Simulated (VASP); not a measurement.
A run of VASP 6.6.1:

INCAR

```
PREC     = Accurate       # precision mode
ENCUT    = 1010           # plane-wave cutoff, eV
EDIFF    = 1E-6           # SCF threshold, eV
ISMEAR   = 0              # smearing method
SIGMA    = 0.01           # smearing width, eV
LREAL    = F              # projectors in reciprocal space
LASPH    = T              # aspherical terms in the spheres
NELM     = 120            # most SCF steps
ALGO     = Normal         # electronic algorithm
ISIF     = 2              # what is computed and relaxed
LWAVE    = F              # write WAVECAR
LCHARG   = T              # write CHGCAR
GGA      = PE             # functional
LELF     = T              # ELF
LVHAR    = T            
NBANDS   = 28             # bands
GGA_COMPAT= F            
NELMDL   = -8
```

KPOINTS

```
Automatic mesh
0
Gamma
  1 1 1
```

The input POSCAR:

```
WO2F2
1.0
   11.2200000000      0.0000000000      0.0000000000
    0.0000000000     11.2200000000      0.0000000000
    0.0000000000      0.0000000000     11.0200000000
W O F
1 2 2
Direct
    0.5001577500      0.5001577500      0.4987831200
    0.5858208600      0.5858208600      0.5920907400
    0.4144937600      0.4144937600      0.5920907400
    0.5992451000      0.4010695200      0.4083484600
    0.4010695200      0.5992451000      0.4083484600
```

Potentials or basis: VASP PAW PBE potentials, release 64 (W_sv, O_h, F_h).

The run is started by

```sh
$ cat potpaw_PBE.64/W_sv/POTCAR potpaw_PBE.64/O_h/POTCAR potpaw_PBE.64/F_h/POTCAR > POTCAR
$ mpirun -np 1 vasp_gam > vasp.out
```

Hardware: 1 thread of Intel(R) Xeon(R) Platinum 8375C CPU @ 2.90GHz (Ice Lake) (shared host).

**Question.** How long does it take, and how much memory?

**Answer.** Run time: 6.1 min on 1 thread of Intel(R) Xeon(R) Platinum 8375C CPU @ 2.90GHz (Ice Lake) (shared host), peak memory 2.6 GiB. Counts: scf iterations 26, k points 1.
